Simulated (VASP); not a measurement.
# Pb (Im-3m) in VASP: a series of runs

Pb is run at these levels: PBE, PBEsol; tasks: elastic constants.

All numbers are computed with VASP 6.6.1; they aren't measurements. Logs are shortened: lines on timing, memory, paths and dates and some standing lists are left out, and cuts for length are marked.

### 1 The cell of the first run

Symmetry: Im-3m, No. 229, cubic system. The conventional cell has a = 3.959 Å, b = 3.959 Å, c = 3.959 Å, α = 90.00°, β = 90.00°, γ = 90.00°. Within 4.5 Å of Pb (site symmetry m-3m) lie 14 Pb at 3.43 to 3.96 Å.

This isn't the form of Pb at room conditions, which is fcc.

### 2 Elastic constants, PBE

File INCAR:

```
SYSTEM = Pb
ALGO     = Normal         ! electronic algorithm
EDIFF    = 1E-8           ! SCF threshold, eV
ENCUT    = 600            ! plane-wave cutoff, eV
GGA      = PE             ! functional
IBRION   = 6              ! ionic algorithm
ISIF     = 3              ! what is computed and relaxed
ISMEAR   = -1             ! smearing method
LASPH    = .True.         ! aspherical terms in the spheres
LCHARG   = .False.        ! write CHGCAR
LREAL    = .False.        ! projectors in reciprocal space
LWAVE    = .False.        ! write WAVECAR
NBANDS   = 13             ! bands
NELM     = 60             ! most SCF steps
NFREE    = 2            
NSW      = 1              ! ionic steps
POTIM    = 0.015          ! step
PREC     = Accurate       ! precision mode
SIGMA    = 0.05           ! smearing width, eV
```

File KPOINTS:

```
k-points
0
Gamma
  7 7 7
  0 0 0
```

File POSCAR:

```
Pb
1.0
   -1.9796595667      1.9796595667      1.9796595667
    1.9796595667     -1.9796595667      1.9796595667
    1.9796595667      1.9796595667     -1.9796595667
Pb
1
Direct
    0.0000000000      0.0000000000      0.0000000000
```

Potentials or basis: VASP PAW PBE potentials, release 64 (Pb_d).

Launch:

```bash
cat potpaw_PBE.64/Pb_d/POTCAR > POTCAR
mpirun -np 1 vasp_std > vasp.out
```

OUTCAR:

```text
SYSTEM = Pb
   EDIFF = 1E-8
   ENCUT = 600
   GGA = PE
   IBRION = 6
   ISIF = 3
   ISMEAR = -1
   LASPH = .True.
   LREAL = .False.
   NELM = 60
   NFREE = 2
   NSW = 1
   POTIM = 0.015
   PREC = Accurate

 ion  position               nearest neighbor table
   1  0.000  0.000  0.000-

  LATTYP: Found a body centered cubic cell.
 ALAT       =     3.9593191334

  Lattice vectors:

 A1 = (  -1.9796595667,   1.9796595667,   1.9796595667)
 A2 = (   1.9796595667,  -1.9796595667,   1.9796595667)
 A3 = (   1.9796595667,   1.9796595667,  -1.9796595667)

Analysis of symmetry for initial positions (statically):
=====================================================================
 Subroutine PRICEL returns:
 Original cell was already a primitive cell.

 Routine SETGRP: Setting up the symmetry group for a
 body centered cubic supercell.

 Subroutine GETGRP returns: Found 48 space group operations
 (whereof 48 operations were pure point group operations)
 out of a pool of 48 trial point group operations.

The static configuration has the point symmetry O_h .

Analysis of symmetry for dynamics (positions and initial velocities):
=====================================================================
 Subroutine PRICEL returns:
 Original cell was already a primitive cell.

 Routine SETGRP: Setting up the symmetry group for a
 body centered cubic supercell.

 Subroutine GETGRP returns: Found 48 space group operations
 (whereof 48 operations were pure point group operations)
 out of a pool of 48 trial point group operations.

The dynamic configuration has the point symmetry O_h .

 Subroutine INISYM returns: Found 48 space group operations
 (whereof 48 operations are pure point group operations),
 and found     1 'primitive' translations

----------------------------------------------------------------------------------------

[... 241 lines left out ...]

------------------------ aborting loop because EDIFF is reached ----------------------------------------
[... 65 lines left out ...]
--------------------------------------- Ionic step       15  -------------------------------------------

 number of electron      14.0000001 magnetization

 Free energy of the ion-electron system (eV)
  ---------------------------------------------------
  ext. energy  EPLUGINS =         0.00000000
  ---------------------------------------------------
  free energy    TOTEN  =        -3.54607882 eV

  energy without entropy =       -3.54299319  energy(sigma->0) =       -3.54453600

 E-fermi :   7.1046     XC(G=0): -10.0783

 val. band max:        7.0512038294   @ k =   0.2857   0.0000   0.0000
 cond. band min:       7.3073833263   @ k =  -0.2857   0.2857   0.1429
 fundamental gap:      0.2561794969
 Fermi energy:         7.1045874969

 k-point     1 :       0.0000    0.0000    0.0000
  band No.  band energies     occupation
      1     -10.0964      2.00000
      2     -10.0964      2.00000
      3     -10.0964      2.00000
      4      -9.8730      2.00000
      5      -9.8730      2.00000
      6      -4.5800      2.00000
      7      14.4621      0.00000
      8      14.4621      0.00000
      9      14.4621      0.00000
     10      18.1026      0.00000
     11      18.1026      0.00000
     12      18.1026      0.00000
     13      18.5453      0.00000
[... 330 lines left out ...]
  FREE ENERGIE OF THE ION-ELECTRON SYSTEM (eV)
  ---------------------------------------------------
  free  energy   TOTEN  =        -3.5460788175 eV

  energy  without entropy=       -3.5429931916  energy(sigma->0) =       -3.54453600

 INTERNAL STRAIN TENSORS FROM STRAINED CELLS
 ============================================

 INTERNAL STRAIN TENSOR FOR ION    1 for displacements in x,y,z  (eV/Angst):
          X           Y           Z          XY          YZ          ZX
  --------------------------------------------------------------------------------
  x     0.00000    -0.00000    -0.00000     0.00000    -0.00000     0.00000
  y    -0.00000     0.00000     0.00000    -0.00000     0.00000     0.00000
  z    -0.00000    -0.00000     0.00000    -0.00000     0.00000    -0.00000

 INTERNAL STRAIN TENSORS FROM DISPLACED ATOMS
 ============================================

 INTERNAL STRAIN TENSOR FOR ION    1 for displacements in x,y,z  (eV/Angst):
          X           Y           Z          XY          YZ          ZX
  --------------------------------------------------------------------------------
  x     0.00000     0.00000     0.00000     0.00000     0.00000     0.00000
  y     0.00000     0.00000     0.00000     0.00000     0.00000     0.00000
  z     0.00000     0.00000     0.00000     0.00000     0.00000     0.00000

 Eigenvectors and eigenvalues of the dynamical matrix
 ----------------------------------------------------

   1 f  =    0.000000 THz     0.000000 2PiTHz    0.000000 cm-1     0.000000 meV
             X         Y         Z           dx          dy          dz
      0.000000  0.000000  0.000000    -0.164399   -0.986394    0.000000

   2 f  =    0.000000 THz     0.000000 2PiTHz    0.000000 cm-1     0.000000 meV
             X         Y         Z           dx          dy          dz
      0.000000  0.000000  0.000000     0.986394   -0.164399    0.000000

   3 f  =    0.000000 THz     0.000000 2PiTHz    0.000000 cm-1     0.000000 meV
             X         Y         Z           dx          dy          dz
      0.000000  0.000000  0.000000     0.000000    0.000000    1.000000

--------------------------------------------------------------------------------------------------------

 ELASTIC MODULI CONTR FROM IONIC RELAXATION (kBar)
 Direction    XX          YY          ZZ          XY          YZ          ZX
 --------------------------------------------------------------------------------
 XX           0.0000      0.0000      0.0000      0.0000      0.0000      0.0000
 YY           0.0000      0.0000      0.0000      0.0000      0.0000      0.0000
 ZZ           0.0000      0.0000      0.0000      0.0000      0.0000      0.0000
 XY           0.0000      0.0000      0.0000      0.0000      0.0000      0.0000
 YZ           0.0000      0.0000      0.0000      0.0000      0.0000      0.0000
 ZX           0.0000      0.0000      0.0000      0.0000      0.0000      0.0000
 --------------------------------------------------------------------------------

 TOTAL ELASTIC MODULI (kBar)
 Direction    XX          YY          ZZ          XY          YZ          ZX
 --------------------------------------------------------------------------------
 XX         501.3496    420.8895    420.8895      0.0000      0.0000     -0.0000
 YY         420.8895    501.3496    420.8895      0.0000      0.0000     -0.0000
 ZZ         420.8895    420.8895    501.3496      0.0000      0.0000      0.0000
 XY           0.0000      0.0000      0.0000    170.7273     -0.0000      0.0000
 YZ           0.0000      0.0000      0.0000     -0.0000    170.7273      0.0000
 ZX          -0.0000     -0.0000      0.0000      0.0000      0.0000    170.7273
 --------------------------------------------------------------------------------
```

OSZICAR:

```text
N       E                     dE             d eps       ncg     rms          rms(c)
DAV:   1     0.111638457764E+03    0.11164E+03   -0.76579E+03   520   0.137E+03
DAV:   2     0.189730156792E+01   -0.10974E+03   -0.10652E+03   535   0.326E+02
DAV:   3    -0.342982396353E+01   -0.53271E+01   -0.52893E+01   643   0.761E+01
[... 174 lines left out ...]
DAV:   5    -0.354608263361E+01   -0.64538E-07   -0.68545E-06   615   0.237E-02    0.883E-03
DAV:   6    -0.354607885782E+01    0.37758E-05   -0.92452E-06   630   0.578E-02    0.565E-04
DAV:   7    -0.354607878373E+01    0.74084E-07   -0.22758E-07   802   0.619E-03    0.326E-04
DAV:   8    -0.354607882090E+01   -0.37164E-07   -0.14733E-08   345   0.234E-03    0.396E-05
DAV:   9    -0.354607881751E+01    0.33831E-08   -0.10881E-09   320   0.454E-04
  15 F= -.35460788E+01 E0= -.35445360E+01  d E =-.308563E-02
```

It took 6.1 min on 1 thread of Intel Xeon 8259CL, shared host; peak memory 0.24 GiB.

Results:

- Elastic constants C11, C12, C44: 51, 43, 17 GPa
- Voigt bulk modulus: 45 GPa

Elastic tensor in Voigt notation (GPa, in the Cartesian axes of the cell as first typed):
```
51 43 43  0  0  0
43 51 43  0  0  0
43 43 51  0  0  0
 0  0  0 17  0  0
 0  0  0  0 17  0
 0  0  0  0  0 17
```

Clamped-ion elastic tensor (GPa):
```
51 43 43  0  0  0
43 51 43  0  0  0
43 43 51  0  0  0
 0  0  0 17  0  0
 0  0  0  0 17  0
 0  0  0  0  0 17
```

Note on the elastic constants: the cell is under a pressure of 0.55 GPa, the mean of the first three numbers on OUTCAR's first "in kB" line. VASP's IBRION = 6 tables leave the pressure out of the nine constants of the upper-left block (C11, C12, …, C33). This is a convention, and it matters only for a stressed cell: the moduli and the test of stability need the slopes of stress against strain, which include it. So 0.55 GPa was added to those nine, and the others, such as C44, are unchanged. That makes C11 51 GPa in place of 50. The table in the OUTCAR excerpt is as VASP printed it.

Caveat: spin-orbit coupling is left out, which moves the levels of the heavy elements.

### 3 Elastic constants, PBEsol

File INCAR:

```
SYSTEM = Pb
PREC     = Accurate       ! precision mode
ENCUT    = 600            ! plane-wave cutoff, eV
EDIFF    = 1E-8           ! SCF threshold, eV
ISMEAR   = -1             ! smearing method
SIGMA    = 0.05           ! smearing width, eV
LREAL    = .FALSE.        ! projectors in reciprocal space
LASPH    = .TRUE.         ! aspherical terms in the spheres
NELM     = 60             ! most SCF steps
ALGO     = Fast           ! electronic algorithm
ISIF     = 3              ! what is computed and relaxed
LWAVE    = .FALSE.        ! write WAVECAR
LCHARG   = .FALSE.        ! write CHGCAR
GGA      = PS             ! functional
NBANDS   = 13             ! bands
IBRION   = 6              ! ionic algorithm
NFREE    = 2            
POTIM    = 0.015          ! step
NSW      = 1              ! ionic steps
```

File KPOINTS:

```
regular mesh
0
G
  7 7 7
  0 0 0
```

POSCAR is that of step 2.

Potentials or basis: VASP PAW PBE potentials, release 64 (Pb_d).

Launch:

```bash
cat potpaw_PBE.64/Pb_d/POTCAR > POTCAR
mpirun -np 1 vasp_std > vasp.out
```

It took 9.2 min on 1 thread of Intel Xeon 8259CL, shared host; peak memory 0.22 GiB.

Results (log left out):

```yaml
Elastic_constants_C11_C12_C44: 45, 37, 15 GPa
Voigt_bulk_modulus: 40 GPa
```

Elastic tensor in Voigt notation (GPa, in the Cartesian axes of the cell as first typed):
```
45 37 37  0  0  0
37 45 37  0  0  0
37 37 45  0  0  0
 0  0  0 15  0  0
 0  0  0  0 15  0
 0  0  0  0  0 15
```

Clamped-ion elastic tensor (GPa):
```
45 37 37  0  0  0
37 45 37  0  0  0
37 37 45  0  0  0
 0  0  0 15  0  0
 0  0  0  0 15  0
 0  0  0  0  0 15
```

Note on the elastic constants: here the cell is under a tension of 2.2 GPa (a pressure of −2.2 GPa), so 2.2 GPa was taken from the nine constants of the upper-left block (C11, C12, …, C33). That makes C11 45 GPa in place of 47, and the Voigt bulk modulus 40 GPa in place of 42.

Caveat: the cell is under stress, which shifts elastic constants; the PAW data sets were made with another functional, which shifts forces and pressure a little; spin-orbit coupling is left out, which moves the levels of the heavy elements.
